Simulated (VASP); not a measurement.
Write the native input for VASP 6.6.1 that does the following.

* Task: relaxation of cell and atoms
* Functional: PBE
* Potentials or basis: VASP PAW PBE potentials, release 64 (Si, Sn_d)
* Cutoff: 500 eV
* k mesh: 4 × 4 × 4
* Occupations: gaussian, width 0.2 eV
* Spin: no spin polarisation
* Dipole correction: no
* Further INCAR settings: ALGO = Normal; EDIFF = 1e-07; IBRION = 2; EDIFFG = -0.08; NSW = 36; ISIF = 3

The structure of Si6Sn lies in POSCAR:

```
Si6Sn
1.0
    0.0000000000      3.9671317400      3.9671317400
    3.9671317400      0.0000000000      3.9671317400
    3.9671317400      3.9671317400      0.0000000000
Si Sn
6 1
Direct
    0.5000000000      0.5000000000      0.0000000000
    0.5000000000      0.0000000000      0.5000000000
    0.0000000000      0.0000000000      0.5000000000
    0.0000000000      0.5000000000      0.0000000000
    0.0000000000      0.5000000000      0.5000000000
    0.5000000000      0.0000000000      0.0000000000
    0.0000000000      0.0000000000      0.0000000000
```

The cell was generated, and may not be a known phase.

The input as run:

INCAR

```
PREC = Accurate ; ENCUT = 500
EDIFF = 1E-7 ; ISMEAR = 0
SIGMA = 0.2 ; LREAL = F
LASPH = T ; NELM = 120
ALGO = Normal ; ISIF = 3
LWAVE = F ; LCHARG = F
GGA = PE ; IBRION = 2
NSW = 36 ; EDIFFG = -0.08
GGA_COMPAT = F ; NELMIN = 4
```

KPOINTS

```
regular mesh
0
Gamma
  4 4 4
```

Potentials or basis: VASP PAW PBE potentials, release 64 (Si, Sn_d).

Launch:

```sh
$ cat potpaw_PBE.64/Si/POTCAR potpaw_PBE.64/Sn_d/POTCAR > POTCAR
$ mpirun -np 1 vasp_std > vasp.out
```

It gave:

- Relaxed volume: 18.41 Å³/atom
- Relaxed cell: a = 5.670 Å, b = 5.670 Å, c = 5.670 Å, α = 60.00°, β = 60.00°, γ = 60.00°
- Space group after relaxing (to 0.1 Å): Fm-3m (No. 225)
- Energy gained by relaxing: 2.5 meV/atom
- Ionic steps: 2
- Pressure after relaxing: -0.5 GPa
- Band gap on the k mesh: zero (bands 19 and 20 overlap by 0.26 eV)

Caveat: the highest band is partly filled, so the run has too few bands; semilocal functionals underestimate gaps, and a narrow one can read as zero; spin-orbit coupling is left out, which moves the levels of the heavy elements.

Run time: 31 s on 1 thread of Intel Xeon 8481C (shared host), peak memory 0.27 GiB.
